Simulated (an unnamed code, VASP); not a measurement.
# Two plane-wave programs on Pd

Contents of INCAR:

```
ALGO = Fast
EDIFF = 1E-7
ENCUT = 520
GGA = PE
ISIF = 2
ISMEAR = 0
LASPH = True
LCHARG = False
LREAL = False
LWAVE = False
NBANDS = 11
NELM = 100
PREC = Accurate
SIGMA = 0.15
```

Contents of KPOINTS:

```
k-points
0
Gamma
  20 20 20
```

File POSCAR:

```
Pd
1.0
    0.0607781250      1.9449000000      1.9449000000
    1.9449000000      0.0607781250      1.9449000000
    2.0056781250      2.0056781250      0.0000000000
Pd
1
Direct
    0.0000000000      0.0000000000      0.0000000000
```

Input for the unnamed code:

```yaml
crystal:
  lattice:
    - [0.060778125, 1.9449, 1.9449]
    - [1.9449, 0.060778125, 1.9449]
    - [2.005678125, 2.005678125, 0.0]
  atoms:
    - { symbol: Pd, position: [0.0, 0.0, 0.0] }
basis:
  ecutwfc: 420
kpoints:
  mp_grid: { grid: [20, 20, 20] }
hamiltonian:
  xc: pbe
scf:
  occupations: { method: gaussian, width: 0.15 }
output:
  forces: true
  stress: true
  eigenvalues: true
  write_density: true
  write_potential: true
  elf: true
  volumetric_format: npy
```

Change from the starting cell: strain +0.0625 x Voigt [0, 0, 0, 0, 0, 1], atoms carried along.

Alike in both runs: task single point; functional PBE; k mesh 20 × 20 × 20; occupations gaussian, width 0.15 eV; no spin polarisation.

```csv
,VASP,unnamed code
version,VASP 6.6.1,unnamed code
potentials or method,"VASP PAW PBE potentials, release 64 (Pd)","scalar-relativistic, plane waves, PAW"
plane-wave cutoff (eV),520,420
valence electrons in the cell,10,18
```

|  | VASP | unnamed code | unnamed code less VASP |
| --- | --- | --- | --- |
| gap on the k mesh at the Fermi level (eV) | none | none | - |
| pressure (GPa) | 8.2 | 8.5 | +0.34 |
| traceless stress, the component that is largest in VASP (GPa) | -5.36 | -5.40 | -0.035 |

A gap of «none» marks a metal or a gap that the smearing closes. VASP's potentials hold 10 valence electrons a cell and the unnamed code's 18, so a difference there can come from the potentials and not from the codes.

Cost of the runs:

- unnamed code: 18 s of wall time on 1 thread of an Arm Neoverse V1, started by `dft run input.yaml --threads 1 --pin off --max-ram 2560MiB --backend cpu --events-out ev --progress --plain --runs-dir out`.

Each time is that of a single run on a shared host, so it is rough. A run may also have computed things that aren't shown. The unnamed code was a development build.
